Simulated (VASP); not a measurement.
# SnTe2Pb (an interface model) in VASP: single point with LDA

Aim: the single point of SnTe2Pb (an interface model) with LDA.

Everything below comes from runs of VASP 6.6.1. Logs are shortened: lines on timing, memory, paths and dates and some standing lists are left out, and cuts for length are marked.

**1. The cell of the first run**

The cell holds layers of an interface, 16 atoms: a = 4.512 Å, b = 4.512 Å, c = 25.278 Å, α = 90.00°, β = 90.00°, γ = 90.00°.

**2. Single point, LDA**

File INCAR:

```
  PREC = Accurate
  ENCUT = 400
  EDIFF = 1E-6
  ISMEAR = 0
  SIGMA = 0.03
  LREAL = F
  LASPH = T
  NELM = 120
  ALGO = Normal
  ISIF = 2
  LWAVE = F
  LCHARG = F
  NBANDS = 94
  GGA_COMPAT = F
```

File KPOINTS:

```
regular mesh
0
Gamma
  6 6 1
```

File POSCAR:

```
SnTe2Pb
1.0
    4.5119671166      0.0000000000      0.0000000000
    0.0000000000      4.5119671166      0.0000000000
    0.0000000000      0.0000000000     25.2778992195
Pb Te Sn
4 8 4
Direct
    0.0000000000      0.0000000000      0.0002505541
    0.5000000000      0.5000000000      0.1255861569
    0.0000000000      0.0000000000      0.2530579500
    0.5000000000      0.5000000000      0.3783935527
    0.5000000000      0.5000000000     -0.0011994175
    0.0000000000      0.0000000000      0.1265453529
    0.5000000000      0.5000000000      0.2520987540
    0.0000000000      0.0000000000      0.3798435243
    0.5000000000      0.5000000000      0.5047387154
    0.0000000000      0.0000000000      0.6271360828
    0.5000000000      0.5000000000      0.7515080240
    0.0000000000      0.0000000000      0.8739053914
    0.0000000000      0.0000000000      0.5040833314
    0.5000000000      0.5000000000      0.6274549469
    0.0000000000      0.0000000000      0.7511891599
    0.5000000000      0.5000000000      0.8745607755
```

Potentials or basis: VASP PAW LDA potentials, release 64 (Pb_d, Te, Sn_d).

Run with:

```
$ cat potpaw_LDA.64/Pb_d/POTCAR potpaw_LDA.64/Te/POTCAR potpaw_LDA.64/Sn_d/POTCAR > POTCAR
$ mpirun -np 1 vasp_std > vasp.out
```

OUTCAR:

```text
PREC = Accurate
   ENCUT = 400
   EDIFF = 1E-6
   ISMEAR = 0
   LREAL = F
   LASPH = T
   NELM = 120
   ISIF = 2

 ion  position               nearest neighbor table
   1  0.000  0.000  0.000-   5 3.19   5 3.19   5 3.19   5 3.19   6 3.19  12 3.19
   2  0.500  0.500  0.126-   6 3.19   6 3.19   6 3.19   6 3.19   7 3.20   5 3.20
   3  0.000  0.000  0.253-   7 3.19   7 3.19   7 3.19   7 3.19   6 3.20   8 3.20
   4  0.500  0.500  0.378-   8 3.19   8 3.19   8 3.19   8 3.19   7 3.19   9 3.19
   5  0.500  0.500  0.999-  16 3.14   1 3.19   1 3.19   1 3.19   1 3.19   2 3.20
   6  0.000  0.000  0.127-   2 3.19   2 3.19   2 3.19   2 3.19   1 3.19   3 3.20
[... 8 lines left out ...]
  15  0.000  0.000  0.751-  12 3.10  10 3.14  11 3.19  11 3.19  11 3.19  11 3.19
  16  0.500  0.500  0.875-  11 3.11   5 3.14  12 3.19  12 3.19  12 3.19  12 3.19

  LATTYP: Found a simple tetragonal cell.
 ALAT       =     4.5119671166
 C/A-ratio  =     5.6024121112

  Lattice vectors:

 A1 = (   4.5119671166,   0.0000000000,   0.0000000000)
 A2 = (   0.0000000000,   4.5119671166,   0.0000000000)
 A3 = (   0.0000000000,   0.0000000000,  25.2778992195)

Analysis of symmetry for initial positions (statically):
=====================================================================
 Subroutine PRICEL returns:
 Original cell was already a primitive cell.

 Routine SETGRP: Setting up the symmetry group for a
 simple tetragonal supercell.

 Subroutine GETGRP returns: Found 16 space group operations
 (whereof  8 operations were pure point group operations)
 out of a pool of 16 trial point group operations.

The static configuration has the point symmetry C_4v.
 The point group associated with its full space group is D_4h.

Analysis of symmetry for dynamics (positions and initial velocities):
=====================================================================
 Subroutine PRICEL returns:
 Original cell was already a primitive cell.

 Routine SETGRP: Setting up the symmetry group for a
 simple tetragonal supercell.

 Subroutine GETGRP returns: Found 16 space group operations
 (whereof  8 operations were pure point group operations)
 out of a pool of 16 trial point group operations.

The dynamic configuration has the point symmetry C_4v.
 The point group associated with its full space group is D_4h.

 Subroutine INISYM returns: Found 16 space group operations
 (whereof  8 operations are pure point group operations),
 and found     1 'primitive' translations

----------------------------------------------------------------------------------------

                                     Primitive cell

  volume of cell :     514.6036

  direct lattice vectors                    reciprocal lattice vectors
     4.511967117  0.000000000  0.000000000     0.221632821  0.000000000  0.000000000
     0.000000000  4.511967117  0.000000000     0.000000000  0.221632821  0.000000000
     0.000000000  0.000000000 25.277899220     0.000000000  0.000000000  0.039560250

  length of vectors
     4.511967117  4.511967117 25.277899220     0.221632821  0.221632821  0.039560250

  position of ions in fractional coordinates (direct lattice)
     0.000000000  0.000000000  0.000250554
     0.500000000  0.500000000  0.125586157
     0.000000000  0.000000000  0.253057950
     0.500000000  0.500000000  0.378393553
     0.500000000  0.500000000  0.998800583
     0.000000000  0.000000000  0.126545353
[... 8 lines left out ...]
     0.000000000  0.000000000  0.751189160
     0.500000000  0.500000000  0.874560776

  ion indices of the primitive-cell ions
   primitive index   ion index
                 1           1
                 2           2
                 3           3
                 4           4
                 5           5
                 6           6
[... 8 lines left out ...]
                15          15
                16          16

----------------------------------------------------------------------------------------

 KPOINTS: regular mesh

Automatic generation of k-mesh.
 Grid dimensions read from file:
 generate k-points for:    6    6    1

 Generating k-lattice:

  Cartesian coordinates                     Fractional coordinates (reciprocal lattice)
     0.036938803  0.000000000  0.000000000     0.166666667  0.000000000  0.000000000
     0.000000000  0.036938803  0.000000000     0.000000000  0.166666667  0.000000000
     0.000000000  0.000000000  0.039560250     0.000000000  0.000000000  1.000000000

  Length of vectors
     0.036938803  0.036938803  0.039560250

  Shift w.r.t. Gamma in fractional coordinates (k-lattice)
     0.000000000  0.000000000  0.000000000

 Subroutine IBZKPT returns following result:
 ===========================================

 Found     10 irreducible k-points:

 Following reciprocal coordinates:
            Coordinates               Weight
  0.000000  0.000000  0.000000      1.000000
  0.166667  0.000000  0.000000      4.000000
  0.333333  0.000000  0.000000      4.000000
  0.500000  0.000000  0.000000      2.000000
  0.166667  0.166667  0.000000      4.000000
  0.333333  0.166667  0.000000      8.000000
  0.500000  0.166667  0.000000      4.000000
  0.333333  0.333333  0.000000      4.000000
  0.500000  0.333333  0.000000      4.000000
  0.500000  0.500000  0.000000      1.000000
   k-points           NKPTS =     10   k-points in BZ     NKDIM =     10   number of bands    NBANDS=     94
   number of dos      NEDOS =    301   number of ions     NIONS =     16
   total plane-waves  NPLWV = 151200
   dimension x,y,z NGX =    30 NGY =   30 NGZ =  168
   dimension x,y,z NGXF=    60 NGYF=   60 NGZF=  336
   ions per type =               4   8   4
   NGX,Y,Z   is equivalent  to a cutoff of  11.05, 11.05, 11.05 a.u.
   NGXF,Y,Z  is equivalent  to a cutoff of  22.11, 22.11, 22.10 a.u.
 SYSTEM =  unknown system
   PREC   = accura    normal or accurate (medium, high low for compatibility)
   ISTART =      0    job   : 0-new  1-cont  2-samecut
   ICHARG =      2    charge: 1-file 2-atom 10-const
   ISPIN  =      1    spin polarized calculation?
   LNONCOLLINEAR =      F non collinear calculations
   LSORBIT =      F    spin-orbit coupling
   LASPH  =      T    aspherical Exc in radial PAW
   ENCUT  =  400.0 eV  29.40 Ry    5.42 a.u.   7.36  7.36 41.22*2*pi/ulx,y,z
   NELM   =    120;   NELMIN=  2; NELMDL= -5     # of ELM steps
   EDIFF  = 0.1E-05   stopping-criterion for ELM
   LREAL  =      F    real-space projection
   EDIFFG = 0.1E-04   stopping-criterion for IOM
   NSW    =      0    number of steps for IOM
   IBRION =     -1    ionic relax: 0-MD 1-quasi-New 2-CG
   NFREE  =      0    steps in history (QN), initial steepest desc. (CG)
   ISIF   =      2    stress and relaxation
   ISYM   =      2    0-nonsym 1-usesym 2-fastsym
   POTIM  = 0.5000    time-step for ionic-motion
   TEBEG  =    0.0;   TEEND  =   0.0 temperature during run
   PSTRESS=    0.0 pullay stress
   NELECT =     160.0000    total number of electrons
   NUPDOWN=      -1.0000    fix difference up-down
   EMIN   =  10.00;   EMAX   =-10.00  energy-range for DOS
   EFERMI =   0.00;   METHOD = LEGACY
   ISMEAR =     0;   SIGMA  =   0.03  broadening in eV -4-tet -1-fermi 0-gaus
   EFERMI_NEDOS =   21; number of points for ismear=-14 and -15
   IALGO  =     38    algorithm
   IMIX   =      4    mixing-type and parameters
     AMIX     =   0.40;   BMIX     =  1.00
     AMIX_MAG =   1.60;   BMIX_MAG =  1.00
  volume/ion in A,a.u.               =      32.16       217.04
  Fermi-wavevector in a.u.,A,eV,Ry     =   1.109066  2.095830 16.735525  1.230026
  Thomas-Fermi vector in A             =   2.245601
   LORBIT       =      0    0 simple, 1 ext, 2 COOP (PROOUT), +10 PAW based schemes
   GGA     = CA    functional components
   LHFCALC =     F    Hartree Fock is set to
   AEXX    =    0.0000 exact exchange contribution
   IVDW    =     0    specifies the selected vdW correction
   LEPSILON=     F    determine dielectric tensor
   LRPA    =     F    only Hartree local field effects (RPA)
 non-spin polarized calculation
 Gauss-broadening in eV      SIGMA  =   0.03
  energy-cutoff  :      400.00
  volume of cell :      514.60
 maximum number of plane-waves:      9451
 NGX is ok and might be reduce to    30
   NGX = 15   NGY = 15   NGZ = 83

 number of electron     160.0000047 magnetization

 Free energy of the ion-electron system (eV)
  ---------------------------------------------------
  ext. energy  EPLUGINS =         0.00000000
  ---------------------------------------------------
  free energy    TOTEN  =       -70.28491177 eV

  energy without entropy =      -70.28491169  energy(sigma->0) =      -70.28491173

 E-fermi :   6.3791     XC(G=0):  -9.7014

 val. band max:        6.2807295421   @ k =   0.5000   0.0000   0.0000
 cond. band min:       6.4773866584   @ k =   0.5000   0.0000   0.0000
 fundamental gap:      0.1966571163
 Fermi energy:         6.3790572751

 k-point     1 :       0.0000    0.0000    0.0000
  band No.  band energies     occupation
      1     -15.3211      2.00000
      2     -15.3132      2.00000
      3     -15.3076      2.00000
      4     -15.3052      2.00000
      5     -15.3038      2.00000
      6     -15.3021      2.00000
[... 84 lines left out ...]
     91       9.6987      0.00000
     92       9.7772      0.00000

 k-point     2 :       0.1667    0.0000    0.0000
  band No.  band energies     occupation
      1     -15.3194      2.00000
      2     -15.3125      2.00000
      3     -15.3088      2.00000
      4     -15.3068      2.00000
      5     -15.3023      2.00000
      6     -15.3016      2.00000
[... 749 lines left out ...]
     91       9.8332      0.00000
     92       9.8333      0.00000

 k-point    10 :       0.5000    0.5000    0.0000
  band No.  band energies     occupation
      1     -15.3213      2.00000
      2     -15.3213      2.00000
      3     -15.3111      2.00000
      4     -15.3111      2.00000
      5     -15.3020      2.00000
      6     -15.3019      2.00000
[... 84 lines left out ...]
     91       9.6100      0.00000
     92       9.6100      0.00000
 [bands above 92 left out]

------------------------ aborting loop because EDIFF is reached ----------------------------------------

  FORCE on cell =-STRESS in cart. coord.  units (eV):
  Direction    XX          YY          ZZ          XY          YZ          ZX
  --------------------------------------------------------------------------------------
  -------------------------------------------------------------------------------------
  Total       -5.0259276     -5.0259276      0.2777745      0.0000000      0.0000000      0.0000000
  in kB      -15.6478250    -15.6478250      0.8648286      0.0000000      0.0000000      0.0000000
  external PRESSURE =     -10.1436071 kB  Pullay stress =       0.0000000 kB

 VOLUME and BASIS-vectors are now :
 -----------------------------------------------------------------------------
  energy-cutoff  :      400.00
  volume of cell :      514.60
      direct lattice vectors                 reciprocal lattice vectors
     4.511967117  0.000000000  0.000000000     0.221632821  0.000000000  0.000000000
     0.000000000  4.511967117  0.000000000     0.000000000  0.221632821  0.000000000
     0.000000000  0.000000000 25.277899220     0.000000000  0.000000000  0.039560250

 POSITION                                       TOTAL-FORCE (eV/Angst)
 -----------------------------------------------------------------------------------
      0.00000      0.00000      0.00633         0.000000     -0.000000      0.000568
      2.25598      2.25598      3.17455         0.000000      0.000000      0.000089
      0.00000      0.00000      6.39677         0.000000      0.000000     -0.000089
      2.25598      2.25598      9.56499         0.000000      0.000000     -0.000568
      2.25598      2.25598     25.24758        -0.000000     -0.000000     -0.002127
      0.00000      0.00000      3.19880         0.000000      0.000000      0.001690
[... 8 lines left out ...]
      0.00000      0.00000     18.98848         0.000000     -0.000000      0.000276
      2.25598      2.25598     22.10706         0.000000     -0.000000     -0.000334
 -----------------------------------------------------------------------------------
    total drift:                                0.000000      0.000000     -0.000025

  FREE ENERGIE OF THE ION-ELECTRON SYSTEM (eV)
  ---------------------------------------------------
  free  energy   TOTEN  =       -70.2849117693 eV

  energy  without entropy=      -70.2849116881  energy(sigma->0) =      -70.28491173
```

Wall time 10 min (1 thread of Intel Xeon 8259CL, shared host); peak memory 0.45 GiB.

Results:

- Free energy: -70.2849 eV
- Pressure: -1.0 GPa
- Band gap on the k mesh: 0.20 eV

Forces on the atoms (eV/Å):
```
Pb   0.000  0.000  0.001
Pb   0.000  0.000  0.000
Pb   0.000  0.000  0.000
Pb   0.000  0.000 -0.001
Te   0.000  0.000 -0.002
Te   0.000  0.000  0.002
Te   0.000  0.000 -0.002
Te   0.000  0.000  0.002
Te   0.000  0.000  0.000
Te   0.000  0.000  0.000
Te   0.000  0.000  0.000
Te   0.000  0.000  0.000
Sn   0.000  0.000  0.000
Sn   0.000  0.000  0.000
Sn   0.000  0.000  0.000
Sn   0.000  0.000  0.000
```

Stress tensor (GPa, compression positive):
```
-1.56  0.00  0.00
 0.00 -1.56  0.00
 0.00  0.00  0.09
```

Levels at points of the mesh, in eV from the valence-band top:
```csv
k point,band 78,band 79,band 80,band 81,band 82,band 83
"(0.00, 0.00, 0.00)",-1.77,-0.87,-0.86,1.74,1.77,2.21
"(0.50, 0.00, 0.00)",-0.74,0.00,0.00,0.20,0.20,0.61
"(0.50, 0.50, 0.00)",-2.34,-0.61,-0.61,1.14,1.14,2.59
```

Caveat: spin-orbit coupling is left out, which moves the levels of the heavy elements.
